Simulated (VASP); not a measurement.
# HfO2 (Fm-3m) in VASP: notebook

HfO2 is run at these levels: PBE; tasks: single point, relaxation of cell and atoms.

Everything below comes from runs of VASP 6.6.1. Logs are shortened: lines on timing, memory, paths and dates and some standing lists are left out, and cuts for length are marked.

## Step 1: The cell of the first run

It takes space group Fm-3m (No. 225, cubic). The conventional cell has a = 5.046 Å, b = 5.046 Å, c = 5.046 Å, α = 90.00°, β = 90.00°, γ = 90.00°. Within 2.9 Å of Hf (site symmetry m-3m) lie 8 O at 2.18 Å. O (site symmetry -43m) has 4 Hf at 2.18 Å and 6 O at 2.52 Å within 2.9 Å.

## Step 2: Single point, PBE

File INCAR:

```
SYSTEM = HfO2
  ALGO = Normal
  EDIFF = 1E-6
  ENCUT = 600
  GGA = PE
  GGA_COMPAT = .FALSE.
  ISIF = 2
  ISMEAR = 0
  LASPH = .TRUE.
  LCHARG = .FALSE.
  LREAL = .FALSE.
  LWAVE = .FALSE.
  NBANDS = 18
  NELM = 120
  PREC = Accurate
  SIGMA = 0.01
```

File KPOINTS:

```
k-points
0
G
  6 6 6
  0 0 0
```

File POSCAR:

```
HfO2
1.0
    0.0000000000      2.5229174948      2.5229174948
    2.5229174948      0.0000000000      2.5229174948
    2.5229174948      2.5229174948      0.0000000000
Hf O
1 2
Direct
    0.0000000000      0.0000000000      0.0000000000
    0.2500000000      0.2500000000      0.2500000000
    0.7500000000      0.7500000000      0.7500000000
```

Potentials or basis: VASP PAW PBE potentials, release 64 (Hf_pv, O).

The run is started by

```
> cat potpaw_PBE.64/Hf_pv/POTCAR potpaw_PBE.64/O/POTCAR > POTCAR
> mpirun -np 1 vasp_std > vasp.out
```

OUTCAR:

```text
SYSTEM = HfO2
   EDIFF = 1E-6
   ENCUT = 600
   GGA = PE
   ISIF = 2
   ISMEAR = 0
   LASPH = .TRUE.
   LREAL = .FALSE.
   NELM = 120
   PREC = Accurate

 ion  position               nearest neighbor table
   1  0.000  0.000  0.000-   3 2.18   3 2.18   3 2.18   2 2.18   3 2.18   2 2.18   2 2.18   2 2.18

   2  0.250  0.250  0.250-   1 2.18   1 2.18   1 2.18   1 2.18
   3  0.750  0.750  0.750-   1 2.18   1 2.18   1 2.18   1 2.18

  LATTYP: Found a face centered cubic cell.
 ALAT       =     5.0458349896

  Lattice vectors:

 A1 = (   0.0000000000,   2.5229174948,   2.5229174948)
 A2 = (   2.5229174948,   0.0000000000,   2.5229174948)
 A3 = (   2.5229174948,   2.5229174948,   0.0000000000)

Analysis of symmetry for initial positions (statically):
=====================================================================
 Subroutine PRICEL returns:
 Original cell was already a primitive cell.

 Routine SETGRP: Setting up the symmetry group for a
 face centered cubic supercell.

 Subroutine GETGRP returns: Found 48 space group operations
 (whereof 48 operations were pure point group operations)
 out of a pool of 48 trial point group operations.

The static configuration has the point symmetry O_h .

Analysis of symmetry for dynamics (positions and initial velocities):
=====================================================================
 Subroutine PRICEL returns:
 Original cell was already a primitive cell.

 Routine SETGRP: Setting up the symmetry group for a
 face centered cubic supercell.

 Subroutine GETGRP returns: Found 48 space group operations
 (whereof 48 operations were pure point group operations)
 out of a pool of 48 trial point group operations.

The dynamic configuration has the point symmetry O_h .

 Subroutine INISYM returns: Found 48 space group operations
 (whereof 48 operations are pure point group operations),
 and found     1 'primitive' translations

----------------------------------------------------------------------------------------

                                     Primitive cell

  volume of cell :      32.1173

  direct lattice vectors                    reciprocal lattice vectors
     0.000000000  2.522917495  2.522917495    -0.198183255  0.198183255  0.198183255
     2.522917495  0.000000000  2.522917495     0.198183255 -0.198183255  0.198183255
     2.522917495  2.522917495  0.000000000     0.198183255  0.198183255 -0.198183255

  length of vectors
     3.567944138  3.567944138  3.567944138     0.343263466  0.343263466  0.343263466

  position of ions in fractional coordinates (direct lattice)
     0.000000000  0.000000000  0.000000000
     0.250000000  0.250000000  0.250000000
     0.750000000  0.750000000  0.750000000

  ion indices of the primitive-cell ions
   primitive index   ion index
                 1           1
                 2           2
                 3           3

----------------------------------------------------------------------------------------

 KPOINTS: k-points

Automatic generation of k-mesh.
 Grid dimensions read from file:
 generate k-points for:    6    6    6

 Generating k-lattice:

  Cartesian coordinates                     Fractional coordinates (reciprocal lattice)
    -0.033030542  0.033030542  0.033030542     0.166666667  0.000000000  0.000000000
     0.033030542 -0.033030542  0.033030542     0.000000000  0.166666667  0.000000000
     0.033030542  0.033030542 -0.033030542     0.000000000  0.000000000  0.166666667

  Length of vectors
     0.057210578  0.057210578  0.057210578

  Shift w.r.t. Gamma in fractional coordinates (k-lattice)
     0.000000000  0.000000000  0.000000000

 Subroutine IBZKPT returns following result:
 ===========================================

 Found     16 irreducible k-points:

 Following reciprocal coordinates:
            Coordinates               Weight
  0.000000  0.000000  0.000000      1.000000
  0.166667  0.000000  0.000000      8.000000
  0.333333  0.000000  0.000000      8.000000
  0.500000  0.000000  0.000000      4.000000
  0.166667  0.166667  0.000000      6.000000
  0.333333  0.166667  0.000000     24.000000
[... 8 lines left out ...]
 -0.333333  0.333333  0.166667     24.000000
 -0.333333  0.500000  0.166667     12.000000
   k-points           NKPTS =     16   k-points in BZ     NKDIM =     16   number of bands    NBANDS=     18
   number of dos      NEDOS =    301   number of ions     NIONS =      3
   total plane-waves  NPLWV =  27000
   dimension x,y,z NGX =    30 NGY =   30 NGZ =   30
   dimension x,y,z NGXF=    60 NGYF=   60 NGZF=   60
   ions per type =               1   2
   NGX,Y,Z   is equivalent  to a cutoff of  13.98, 13.98, 13.98 a.u.
   NGXF,Y,Z  is equivalent  to a cutoff of  27.96, 27.96, 27.96 a.u.
 SYSTEM =  HfO2
   PREC   = accura    normal or accurate (medium, high low for compatibility)
   ISTART =      0    job   : 0-new  1-cont  2-samecut
   ICHARG =      2    charge: 1-file 2-atom 10-const
   ISPIN  =      1    spin polarized calculation?
   LNONCOLLINEAR =      F non collinear calculations
   LSORBIT =      F    spin-orbit coupling
   LASPH  =      T    aspherical Exc in radial PAW
   ENCUT  =  600.0 eV  44.10 Ry    6.64 a.u.   7.13  7.13  7.13*2*pi/ulx,y,z
   NELM   =    120;   NELMIN=  2; NELMDL= -5     # of ELM steps
   EDIFF  = 0.1E-05   stopping-criterion for ELM
   LREAL  =      F    real-space projection
   EDIFFG = 0.1E-04   stopping-criterion for IOM
   NSW    =      0    number of steps for IOM
   IBRION =     -1    ionic relax: 0-MD 1-quasi-New 2-CG
   NFREE  =      0    steps in history (QN), initial steepest desc. (CG)
   ISIF   =      2    stress and relaxation
   ISYM   =      2    0-nonsym 1-usesym 2-fastsym
   POTIM  = 0.5000    time-step for ionic-motion
   TEBEG  =    0.0;   TEEND  =   0.0 temperature during run
   PSTRESS=    0.0 pullay stress
   NELECT =      22.0000    total number of electrons
   NUPDOWN=      -1.0000    fix difference up-down
   EMIN   =  10.00;   EMAX   =-10.00  energy-range for DOS
   EFERMI =   0.00;   METHOD = LEGACY
   ISMEAR =     0;   SIGMA  =   0.01  broadening in eV -4-tet -1-fermi 0-gaus
   EFERMI_NEDOS =   21; number of points for ismear=-14 and -15
   IALGO  =     38    algorithm
   IMIX   =      4    mixing-type and parameters
     AMIX     =   0.40;   BMIX     =  1.00
     AMIX_MAG =   1.60;   BMIX_MAG =  1.00
  volume/ion in A,a.u.               =      10.71        72.25
  Fermi-wavevector in a.u.,A,eV,Ry     =   1.443121  2.727103 28.335460  2.082598
  Thomas-Fermi vector in A             =   2.561564
   LORBIT       =      0    0 simple, 1 ext, 2 COOP (PROOUT), +10 PAW based schemes
   GGA     = PE    functional components
   LHFCALC =     F    Hartree Fock is set to
   AEXX    =    0.0000 exact exchange contribution
   IVDW    =     0    specifies the selected vdW correction
   LEPSILON=     F    determine dielectric tensor
   LRPA    =     F    only Hartree local field effects (RPA)
 non-spin polarized calculation
 Gauss-broadening in eV      SIGMA  =   0.01
  energy-cutoff  :      600.00
  volume of cell :       32.12
 maximum number of plane-waves:      1090
 NGX is ok and might be reduce to    30
   NGX = 15   NGY = 15   NGZ = 15

 number of electron      21.9999999 magnetization

 Free energy of the ion-electron system (eV)
  ---------------------------------------------------
  ext. energy  EPLUGINS =         0.00000000
  ---------------------------------------------------
  free energy    TOTEN  =       -30.24654562 eV

  energy without entropy =      -30.24654562  energy(sigma->0) =      -30.24654562

 E-fermi :   4.5301     XC(G=0): -11.9153

 val. band max:        4.4004934159   @ k =   0.5000   0.5000   0.0000
 cond. band min:       8.2422689629   @ k =   0.5000   0.5000   0.0000
 fundamental gap:      3.8417755470
 Fermi energy:         4.5300913249

 k-point     1 :       0.0000    0.0000    0.0000
  band No.  band energies     occupation
      1     -25.2194      2.00000
      2     -25.2194      2.00000
      3     -25.2194      2.00000
      4     -14.4208      2.00000
      5     -11.3166      2.00000
      6      -1.0305      2.00000
[... 10 lines left out ...]
     17      15.0051      0.00000
     18      18.0151      0.00000

 k-point     2 :       0.1667    0.0000    0.0000
  band No.  band energies     occupation
      1     -25.3420      2.00000
      2     -25.2327      2.00000
      3     -25.2327      2.00000
      4     -14.0536      2.00000
      5     -11.6059      2.00000
      6      -0.7673      2.00000
[... 10 lines left out ...]
     17      14.5649      0.00000
     18      17.8485      0.00000

 k-point     3 :       0.3333    0.0000    0.0000
  band No.  band energies     occupation
      1     -25.5726      2.00000
      2     -25.2592      2.00000
      3     -25.2592      2.00000
      4     -13.3787      2.00000
      5     -12.0002      2.00000
      6      -0.2316      2.00000
[... 10 lines left out ...]
     17      14.1112      0.00000
     18      16.7603      0.00000

 k-point     4 :       0.5000    0.0000    0.0000
  band No.  band energies     occupation
      1     -25.6814      2.00000
      2     -25.2723      2.00000
      3     -25.2723      2.00000
      4     -13.1665      2.00000
      5     -12.0126      2.00000
      6       0.0204      2.00000
[... 207 lines left out ...]
      4     -12.7478      2.00000
      5     -12.3397      2.00000
      6      -0.6390      2.00000
[... 10 lines left out ...]
     17      15.4660      0.00000
     18      17.8834      0.00000

 k-point    15 :      -0.3333    0.3333    0.1667
  band No.  band energies     occupation
      1     -25.5804      2.00000
      2     -25.4699      2.00000
      3     -25.3227      2.00000
      4     -12.5997      2.00000
      5     -12.3089      2.00000
      6      -0.6273      2.00000
[... 10 lines left out ...]
     17      16.3272      0.00000
     18      17.8688      0.00000

 k-point    16 :      -0.3333    0.5000    0.1667
  band No.  band energies     occupation
      1     -25.6218      2.00000
      2     -25.4429      2.00000
      3     -25.3522      2.00000
      4     -12.5217      2.00000
      5     -12.2903      2.00000
      6      -1.5434      2.00000
[... 10 lines left out ...]
     17      17.6102      0.00000
     18      17.9474      0.00000

------------------------ aborting loop because EDIFF is reached ----------------------------------------

  FORCE on cell =-STRESS in cart. coord.  units (eV):
  Direction    XX          YY          ZZ          XY          YZ          ZX
  --------------------------------------------------------------------------------------
  -------------------------------------------------------------------------------------
  Total        0.7746600      0.7746600      0.7746600      0.0000000     -0.0000000     -0.0000000
  in kB       38.6440436     38.6440436     38.6440436      0.0000000     -0.0000000     -0.0000000
  external PRESSURE =      38.6440436 kB  Pullay stress =       0.0000000 kB

 VOLUME and BASIS-vectors are now :
 -----------------------------------------------------------------------------
  energy-cutoff  :      600.00
  volume of cell :       32.12
      direct lattice vectors                 reciprocal lattice vectors
     0.000000000  2.522917495  2.522917495    -0.198183255  0.198183255  0.198183255
     2.522917495  0.000000000  2.522917495     0.198183255 -0.198183255  0.198183255
     2.522917495  2.522917495  0.000000000     0.198183255  0.198183255 -0.198183255

 POSITION                                       TOTAL-FORCE (eV/Angst)
 -----------------------------------------------------------------------------------
      0.00000      0.00000      0.00000        -0.000000      0.000000     -0.000000
      1.26146      1.26146      1.26146         0.000000      0.000000      0.000000
      3.78438      3.78438      3.78438        -0.000000     -0.000000     -0.000000
 -----------------------------------------------------------------------------------
    total drift:                                0.000000     -0.000000      0.000000

  FREE ENERGIE OF THE ION-ELECTRON SYSTEM (eV)
  ---------------------------------------------------
  free  energy   TOTEN  =       -30.2465456209 eV

  energy  without entropy=      -30.2465456209  energy(sigma->0) =      -30.24654562
```

It took 24 s on 1 thread of Intel Xeon (Emerald Rapids), shared host; peak memory 0.17 GiB.

Results:

```
Free energy            : -30.2465 eV
Pressure               : 3.9 GPa
Band gap on the k mesh : 3.84 eV
```

Caveat: the cell stands under pressure; spin-orbit coupling is left out, which moves the levels of the heavy elements.

(Continued in part 2 of 2.)
